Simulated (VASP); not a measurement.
Input of a VASP 6.6.1 run:

Contents of INCAR:

```
SYSTEM = AlAs
PREC = Accurate ; ENCUT = 500
EDIFF = 1E-6 ; ISMEAR = 0
SIGMA = 0.1 ; LREAL = .FALSE.
LASPH = .TRUE. ; NELM = 120
ALGO = Normal ; ISIF = 2
LWAVE = .FALSE. ; LCHARG = .FALSE.
GGA = PE ; NBANDS = 16
GGA_COMPAT = .FALSE.
```

KPOINTS

```
regular mesh
0
G
  4 4 4
  0 0 0
```

File POSCAR:

```
AlAs
1.0
    4.0563329662      0.0000000000      0.0000000000
    0.0000000000      5.7365210943      0.0000000000
    0.0000000000      0.0000000000      4.0429532209
Al As
2 2
Direct
    0.0000000000      0.0000000000      0.0000000000
    0.5000000000      0.5000000000      0.5000000000
    0.0000000000      0.2500000000      0.5000000000
    0.5000000000      0.7500000000      0.0000000000
```

Potentials or basis: VASP PAW PBE potentials, release 64 (Al, As).

Command:

```console
$ cat potpaw_PBE.64/Al/POTCAR potpaw_PBE.64/As/POTCAR > POTCAR
$ mpirun -np 1 vasp_std > vasp.out
```

Task: Estimate the largest force.

Result: 0.023 eV/Å.

Task: What does it give for the band gap on the k mesh?

Result: 1.48 eV.

Forces in eV/Å, atoms in the order of the input:
```
Al   0.000 -0.023  0.000
Al   0.000 -0.023  0.000
As   0.000  0.023  0.000
As   0.000  0.023  0.000
```

A k mesh can miss the band edges.

Cost: the PBE single point behind this (4 atoms in its input) took 58 s (wall time) on one MPI rank of Intel Xeon 8259CL. The host was shared with other jobs, which can slow a run.
